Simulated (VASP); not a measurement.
Here is a VASP 6.6.1 calculation.

File INCAR:

```
PREC = Accurate ; ENCUT = 600
EDIFF = 1E-7 ; ISMEAR = 0
SIGMA = 0.2 ; LREAL = False
LASPH = True ; NELM = 120
ALGO = Normal ; ISIF = 3
LWAVE = False ; LCHARG = False
GGA = PE ; IBRION = 2
NSW = 36 ; EDIFFG = -0.08
GGA_COMPAT = False ; NELMIN = 4
```

The input KPOINTS:

```
Automatic mesh
0
Gamma
  6 6 4
```

The input POSCAR:

```
Be3Te
1.0
    3.7762884500      0.0000000000      0.0000000000
   -1.8881442300      3.2703617300      0.0000000000
    0.0000000000      0.0000000000      4.5038071600
Be Te
3 1
Direct
    0.8403901700      0.1596098300      0.4555784000
    0.8403901700      0.6807803400      0.4555784000
    0.3192196600      0.1596098300      0.4555784000
    0.3333333300      0.6666666700      0.9990871900
```

Potentials or basis: VASP PAW PBE potentials, release 64 (Be, Te).

Command:

```sh
$ cat potpaw_PBE.64/Be/POTCAR potpaw_PBE.64/Te/POTCAR > POTCAR
$ mpirun -np 1 vasp_std > vasp.out
```

**Question.** What does it give for the band gap on the k mesh?

**Answer.** Zero (bands 6 and 7 overlap by 0.24 eV).

**Question.** Estimate the relaxed cell.

**Answer.** a = 4.236 Å, b = 4.236 Å, c = 4.354 Å, α = 90.00°, β = 90.00°, γ = 120.00°.

**Question.** Estimate the relaxed volume.

**Answer.** 16.92 Å³/atom.

Stress tensor (GPa, compression positive):
```
-0.59  0.00  0.00
 0.00 -0.59  0.00
 0.00  0.00  0.25
```

Caveat: the volume moved by over 15 % at a fixed basis, so the end points are rough; semilocal functionals underestimate gaps, and a narrow one can read as zero; spin-orbit coupling is left out, which moves the levels of the heavy elements.

Cost: the PBE cell relaxation behind this (4 atoms in its input) needed 2.5 min (wall time) on one MPI rank of Intel Xeon 8481C. The host was shared with other jobs, which can slow a run.
